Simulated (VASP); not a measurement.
Write the native input for VASP 6.6.1 that does the following.

```yaml
Task: single point
Functional: PBE
Potentials_or_basis: VASP PAW PBE potentials, release 64 (Al)
Cutoff: 400 eV
k_mesh: 8 × 4 × 2
Occupations: methfessel-paxton, width 0.1 eV
Spin: no spin polarisation
Dipole_correction: no
Further_INCAR_settings: ALGO = Normal; EDIFF = 1e-06; NBANDS = 58
```

The structure of Al (an interface model) lies in POSCAR:

```
Al
1.0
    2.8572812705      0.0000000000      0.0000000000
    0.0000000000      6.9988810202      0.0000000000
    0.0000000000      0.0000000000     22.0449677378
Al
26
Direct
    0.0000000000     -0.0356424302      0.0161616625
    0.5000000000      0.6191434089      0.0219892644
    0.0000000000      0.3159898891      0.0806888754
    0.5000000000     -0.0109389001      0.1229531621
    0.0000000000      0.6565934537      0.1485608679
    0.5000000000      0.3304959449      0.1914433677
    0.0000000000     -0.0030699374      0.2323822600
    0.5000000000      0.6666666667      0.2674916984
    0.0000000000      0.3364032707      0.3026011368
    0.5000000000      1.0028373884      0.3435400291
    0.0000000000      0.6767398797      0.3864225289
    0.5000000000      0.3442722334      0.4120302347
    0.0000000000      0.0173434443      0.4542945214
    0.5000000000      0.7141899244      0.5129941324
    0.0000000000      0.3689757635      0.5188217343
    0.0000000000      0.0059133929      0.5796248994
    0.5000000000      0.3326045272      0.6242716774
    0.0000000000      0.6673866928      0.6471680888
    0.5000000000      0.9949462762      0.6908584436
    0.0000000000      0.3334412447      0.7328512533
    0.5000000000      0.6666666667      0.7674916984
    0.0000000000     -0.0001079114      0.8021321435
    0.5000000000      0.3383870572      0.8441249532
    0.0000000000      0.6659466405      0.8878153080
    0.5000000000      0.0007288061      0.9107117194
    0.0000000000      0.3274199405      0.9553584974
```

These files were run (other wordings do the same):

INCAR

```
PREC = Accurate
ENCUT = 400
EDIFF = 1E-6
ISMEAR = 1
SIGMA = 0.1
LREAL = F
LASPH = T
NELM = 120
ALGO = Normal
ISIF = 2
LWAVE = F
LCHARG = F
GGA = PE
NBANDS = 58
GGA_COMPAT = F
```

KPOINTS

```
regular mesh
0
Gamma
  8 4 2
```

Potentials or basis: VASP PAW PBE potentials, release 64 (Al).

Command:

```sh
$ cat potpaw_PBE.64/Al/POTCAR > POTCAR
$ mpirun -np 1 vasp_std > vasp.out
```

Results of the run:

| Quantity | Value |
| --- | --- |
| Pressure | -0.3 GPa |
| Largest force | 0.011 eV/Å |
| Band gap on the k mesh | zero (bands 39 and 40 overlap by 2.58 eV) |

Run time: 17 min on 1 thread of Oxide Virtual Turin-like Processor, on a shared host, peak memory 0.52 GiB.
